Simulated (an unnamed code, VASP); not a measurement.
AlGa5As6 in VASP and in the unnamed code

The input INCAR:

```
SYSTEM = AlGa5As6
PREC     = Accurate       ! precision mode
ENCUT    = 520            ! plane-wave cutoff, eV
EDIFF    = 1E-6           ! SCF threshold, eV
ISMEAR   = 0              ! smearing method
SIGMA    = 0.1            ! smearing width, eV
LREAL    = .FALSE.        ! projectors in reciprocal space
LASPH    = .TRUE.         ! aspherical terms in the spheres
NELM     = 100            ! most SCF steps
ALGO     = Normal         ! electronic algorithm
ISIF     = 2              ! what is computed and relaxed
LWAVE    = .FALSE.        ! write WAVECAR
LCHARG   = .FALSE.        ! write CHGCAR
GGA      = PE             ! functional
NBANDS   = 61             ! bands
```

Contents of KPOINTS:

```
Automatic mesh
0
G
  3 3 4
  0 0 0
```

File POSCAR:

```
AlGa5As6
1.0
    7.0107870000      0.0000000000      0.0000000000
   -3.5053935000      6.0715197000      0.0000000000
    0.0000000000      0.0000000000      6.6713360000
Al Ga As
1 5 6
Direct
    0.0000000000      0.0000000000      0.0005560000
    0.6666667000      0.3333333000      0.0008040000
    0.3333333000      0.6666667000      0.0008040000
    0.3332290000      0.0000000000      0.5012660000
    0.0000000000      0.3332290000      0.5012660000
    0.6667710000      0.6667710000      0.5012660000
    0.0000000000      0.0000000000      0.3737310000
    0.6666667000      0.3333333000      0.3751680000
    0.3333333000      0.6666667000      0.3751680000
    0.3326680000      0.0000000000      0.8753230000
    0.0000000000      0.3326680000      0.8753230000
    0.6673320000      0.6673320000      0.8753230000
```

Input for the unnamed code:

```yaml
crystal:
  lattice:
    - [7.010787, 0.0, 0.0]
    - [-3.5053935, 6.0715197, 0.0]
    - [0.0, 0.0, 6.671336]
  atoms:
    - { symbol: Al, position: [0.0, 0.0, 0.000556] }
    - { symbol: Ga, position: [0.6666667, 0.3333333, 0.000804] }
    - { symbol: Ga, position: [0.3333333, 0.6666667, 0.000804] }
    - { symbol: Ga, position: [0.333229, 0.0, 0.501266] }
    - { symbol: Ga, position: [0.0, 0.333229, 0.501266] }
    - { symbol: Ga, position: [0.666771, 0.666771, 0.501266] }
    - { symbol: As, position: [0.0, 0.0, 0.373731] }
    - { symbol: As, position: [0.6666667, 0.3333333, 0.375168] }
    - { symbol: As, position: [0.3333333, 0.6666667, 0.375168] }
    - { symbol: As, position: [0.332668, 0.0, 0.875323] }
    - { symbol: As, position: [0.0, 0.332668, 0.875323] }
    - { symbol: As, position: [0.667332, 0.667332, 0.875323] }
basis:
  ecutwfc: 420
kpoints:
  mp_grid: { grid: [3, 3, 4] }
hamiltonian:
  xc: pbe
scf:
  occupations: { method: gaussian, width: 0.1 }
  lower_state_search: "off"
output:
  forces: true
  stress: true
  eigenvalues: true
```

Alike in both runs: task single point; functional PBE; k mesh 3 × 3 × 4; occupations gaussian, width 0.1 eV; no spin polarisation.

|  | VASP | unnamed code |
| --- | --- | --- |
| version | VASP 6.6.1 | unnamed code |
| potentials or method | VASP PAW PBE potentials, release 64 (Al, Ga_d, As) | scalar-relativistic, plane waves, PAW |
| plane-wave cutoff (eV) | 520 | 420 |
| valence electrons in the cell | 98 | 158 |

|  | VASP | unnamed code | unnamed code less VASP |
| --- | --- | --- | --- |
| gap on the k mesh at the Fermi level (eV) | 0.39 | 0.39 | -0.001 |
| least direct gap on the mesh (eV) | 0.39 | 0.39 | -0.001 |
| pressure (GPa) | 0.1 | -0.1 | -0.17 |
| traceless stress, the component that is largest in VASP (GPa) | -0.06 | -0.06 | -0.001 |

The functional is the same, so the differences come from potentials, cutoffs and numerics. VASP's potentials hold 98 valence electrons a cell and the unnamed code's 158, so a difference there can come from the potentials and not from the codes.

Time and hardware:

- unnamed code: 2.8 s of wall time on 4 threads of an Intel Xeon 6975P-C (Granite Rapids), started by `dft run input.yaml --threads 4 --pin off --max-ram 8192MiB --backend cpu --events-out ev --progress --plain --runs-dir out`.

Each time is that of a single run on a shared host, so it is rough. A run may also have computed things that aren't shown. The unnamed code was a development build. These times show the scale of the cost.
